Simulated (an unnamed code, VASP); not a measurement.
Ni in VASP and in the unnamed code

File INCAR:

```
SYSTEM = Ni
ALGO = Normal
EDIFF = 1E-7
EDIFFG = -0.01
ENCUT = 600
GGA = RP
IBRION = 2
ISIF = 3
ISMEAR = -1
ISPIN = 2
LASPH = .True.
LCHARG = .False.
LMAXMIX = 4
LORBIT = 11
LREAL = .False.
LWAVE = .False.
MAGMOM = 0.8 -0.8
NELM = 150
NSW = 80
PREC = Accurate
SIGMA = 0.05
```

KPOINTS

```
k-points
0
Gamma
  11 11 11
  0 0 0
```

File POSCAR:

```
Ni
1.0
    0.0000000000      2.4534603088      2.4534603088
    2.4534603088      0.0000000000      2.4534603088
    2.4534603088      2.4534603088      0.0000000000
Ni
2
Direct
    0.1250000000      0.1250000000      0.1250000000
    0.8750000000      0.8750000000      0.8750000000
```

Input for the unnamed code:

```yaml
crystal:
  lattice:
    - [0.0, 2.4534603088, 2.4534603088]
    - [2.4534603088, 0.0, 2.4534603088]
    - [2.4534603088, 2.4534603088, 0.0]
  atoms:
    - { symbol: Ni, position: [0.125, 0.125, 0.125], spin: 0.8 }
    - { symbol: Ni, position: [0.875, 0.875, 0.875], spin: -0.8 }
hamiltonian:
  xc: rpbe
  pseudopotentials:
    kind: paw
    paw:
      Ni: "pseudopotentials/Ni.paw"
basis:
  ecutwfc: 420
  fft_grid_basis: typed
kpoints:
  mp_grid: { grid: [11, 11, 11], shift: [0, 0, 0] }
magnetization:
  spin_polarized: true
scf:
  occupations: { method: fermi_dirac, width: 0.05 }
relax:
  max_steps: 60
  f_tol: 0.01
  cell: {}
output:
  write_density: true
  write_potential: true
  elf: true
  volumetric_format: npy
```

Alike in both runs: task relaxation of cell and atoms; functional RPBE; k mesh 11 × 11 × 11; occupations fermi-dirac, width 0.05 eV; collinear spin.

|  | VASP | unnamed code |
| --- | --- | --- |
| version | VASP 6.6.1 | unnamed code |
| potentials or method | VASP PAW PBE potentials, release 64 (Ni), cutoff 600 eV | plane waves (420 eV) with PAW, scalar-relativistic |
| valence electrons in the cell | 20 | 36 |

|  | VASP | unnamed code | unnamed code less VASP |
| --- | --- | --- | --- |
| net moment per atom (μB) | 0.00 | 0.82 | +0.815 |
| size of the moment on the site where the two differ most (μB) | 0.00 | 0.86 | +0.857 |
| relaxed volume (Å³/atom) | 17.13 | 17.21 | +0.082 |
| relaxed length of the cell vector where the two differ most in proportion (Å) | 3.646 | 3.651 | +0.0058 |

The net moments are unlike, so the other rows may belong to different states. VASP's potentials were made for PBE, not for RPBE. Site moments also hang on the region over which each program counts them. VASP's potentials hold 20 valence electrons a cell and the unnamed code's 36, so a difference there can come from the potentials and not from the codes. The unnamed code's warnings: seeded moment not kept.

Noted on VASP's run: the volume moved by over 15 %.
